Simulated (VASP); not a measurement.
Input of a VASP 6.6.1 run:

Contents of INCAR:

```
SYSTEM = FeRe6Pb2
  PREC = Accurate
  ENCUT = 520
  EDIFF = 1E-7
  ISMEAR = -1
  SIGMA = 0.1
  LREAL = .FALSE.
  LASPH = .TRUE.
  NELM = 60
  ALGO = Normal
  ISIF = 2
  LWAVE = .FALSE.
  LCHARG = .TRUE.
  GGA = PE
  LELF = .TRUE.
  LVHAR = .TRUE.
  NBANDS = 49
  ISYM = 0
```

File KPOINTS:

```
Automatic mesh
0
G
  3 3 5
  0 0 0
```

POSCAR

```
FeRe6Pb2
1.0
    7.1122460000      0.0000000000      0.0000000000
   -3.5561230000      6.1593900000      0.0000000000
    0.0000000000      0.0000000000      3.6588450000
Pb Re Fe
2 6 1
Direct
    0.3333000000      0.6667000000      0.0000000000
    0.6667000000      0.3333000000      0.0000000000
    0.2420000000      0.0000000000      0.0000000000
    0.7580000000      0.7580000000      0.0000000000
    0.0000000000      0.2420000000      0.0000000000
    0.5970000000      0.0000000000      0.5000000000
    0.4030000000      0.4030000000      0.5000000000
    0.0000000000      0.5970000000      0.5000000000
    0.0000000000      0.0000000000      0.5000000000
```

Potentials or basis: VASP PAW PBE potentials, release 64 (Pb_d, Re, Fe).

Run with:

```console
$ cat potpaw_PBE.64/Pb_d/POTCAR potpaw_PBE.64/Re/POTCAR potpaw_PBE.64/Fe/POTCAR > POTCAR
$ mpirun -np 1 vasp_std > vasp.out
```

What does it give for the largest force?

2.792 eV/Å.

What does it give for the pressure?

-14.1 GPa.

What does it give for the band gap on the k mesh?

Zero (bands 39 and 40 overlap by 0.28 eV).

Forces in eV/Å, atoms in the order of the input:
```
Pb   0.006 -0.003  0.000
Pb  -0.006  0.003  0.000
Re  -2.792  0.003  0.000
Re   1.394  2.415  0.000
Re   1.398 -2.417  0.000
Re   2.581 -0.002  0.000
Re  -1.289 -2.233  0.000
Re  -1.292  2.234  0.000
Fe   0.000  0.000  0.000
```

Caveat: the cell stands under tension; spin-orbit coupling is left out, which moves the levels of the heavy elements; the run has no spin polarisation; forces of over 1 eV/Å act on the atoms, so gaps and moduli don't describe the material at rest. Spin polarisation is off, so any magnetic state and its effect on volume and gap are missing.

Cost: the PBE single point behind this (9 atoms in its input) needed 10 min of wall time on one MPI rank of Intel Xeon Platinum 8375C (Ice Lake). The host was shared with other jobs, which can slow a run.
